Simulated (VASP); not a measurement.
Write the native input for VASP 6.6.1 that does the following.

| Quantity | Value |
| --- | --- |
| Task | single point |
| Functional | PBE |
| Potentials or basis | VASP PAW PBE potentials, release 64 (Ta_pv, Bi_d) |
| Cutoff | 520 eV |
| k mesh | 10 × 10 × 10 |
| Occupations | gaussian, width 0.05 eV |
| Spin | no spin polarisation |
| Dipole correction | no |
| Further INCAR settings | ALGO = Fast; EDIFF = 1e-06; NBANDS = 20 |

The structure of TaBi lies in POSCAR:

```
TaBi
1.0
    0.0000000000      3.2789397093      3.2789397093
    3.2304824722      0.0484572371      3.2304824722
    3.2304824722      3.2304824722      0.0484572371
Ta Bi
1 1
Direct
    0.0000000000      0.0000000000      0.0000000000
    0.2500000000      0.2500000000      0.2500000000
```

One way to write it, as run:

INCAR

```
PREC     = Accurate       # precision mode
ENCUT    = 520            # plane-wave cutoff, eV
EDIFF    = 1E-6           # SCF threshold, eV
ISMEAR   = 0              # smearing method
SIGMA    = 0.05           # smearing width, eV
LREAL    = F              # projectors in reciprocal space
LASPH    = T              # aspherical terms in the spheres
NELM     = 60             # most SCF steps
ALGO     = Fast           # electronic algorithm
ISIF     = 2              # what is computed and relaxed
LWAVE    = F              # write WAVECAR
LCHARG   = F              # write CHGCAR
GGA      = PE             # functional
NBANDS   = 20             # bands
```

KPOINTS

```
Automatic mesh
0
Gamma
  10 10 10
```

Potentials or basis: VASP PAW PBE potentials, release 64 (Ta_pv, Bi_d).

Command:

```sh
$ cat potpaw_PBE.64/Ta_pv/POTCAR potpaw_PBE.64/Bi_d/POTCAR > POTCAR
$ mpirun -np 1 vasp_std > vasp.out
```

Results of the run:

```json
{"Pressure": "0.0 GPa", "Largest force": "0.435 eV/Å", "Band gap on the k mesh": "zero (bands 13 and 14 overlap by 0.28 eV)"}
```

Caveat: spin-orbit coupling is left out, which moves the levels of the heavy elements.

Run time: 6 min on 1 thread of AMD EPYC 7R43 64-Core Processor (Zen 3) (shared host), peak memory 0.34 GiB.
